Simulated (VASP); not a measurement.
Here is a VASP 6.6.1 calculation.

The input POSCAR:

```
P
1.0
   -1.7591704448      2.6157716388      1.7102286049
    1.7591704448     -2.6157716388      1.7102286049
    1.7591704448      2.6157716388     -1.7102286049
P
2
Direct
    0.8033091100      0.0533091100      0.7500000000
    0.1966908900      0.9466908900      0.2500000000
```

File INCAR.step1:

```
SYSTEM = P
PREC = Accurate
ENCUT = 520
ISMEAR = 0
SIGMA = 0.15
LREAL = .FALSE.
LASPH = .TRUE.
NELM = 80
NBANDS = 12
GGA = PE
ALGO = Normal
EDIFF = 1E-4
LWAVE = .TRUE.
LCHARG = .FALSE.
```

INCAR.step2

```
SYSTEM = P
PREC = Accurate
ENCUT = 520
EDIFF = 1E-7
ISMEAR = 0
SIGMA = 0.15
LREAL = .FALSE.
LASPH = .TRUE.
NELM = 80
ALGO = Normal
ISIF = 2
LWAVE = .FALSE.
LCHARG = .FALSE.
METAGGA = R2SCAN
LMIXTAU = .TRUE.
NBANDS = 12
ISTART = 1
```

Contents of KPOINTS:

```
regular mesh
0
G
  18 18 18
  0 0 0
```

Potentials or basis: VASP PAW PBE potentials, release 64 (P).

Run with:

```console
$ cat potpaw_PBE.64/P/POTCAR > POTCAR
$ cp INCAR.step1 INCAR
$ mpirun -np 1 vasp_std > vasp.out
$ cp INCAR.step2 INCAR
$ mpirun -np 1 vasp_std > vasp.out
```

Problem. Predict the pressure.

Solution. 0.7 GPa.

Problem. What does it give for the largest force?

Solution. 0.691 eV/Å.

Forces on the atoms (eV/Å):
```
P    0.000  0.000 -0.691
P    0.000  0.000  0.691
```

Caveat: the cell differs from its parent crystal (strain +0.040 along x and y, -0.080 along z); the stress differs along the axes, from -11 to 15 GPa; the PAW data sets were made with another functional, which shifts forces and pressure a little.

Cost: the r2SCAN single point behind this (2 atoms in its input) took 19 min of wall time on one MPI rank of Intel Xeon 6975P-C (Granite Rapids). The host was shared with other jobs.
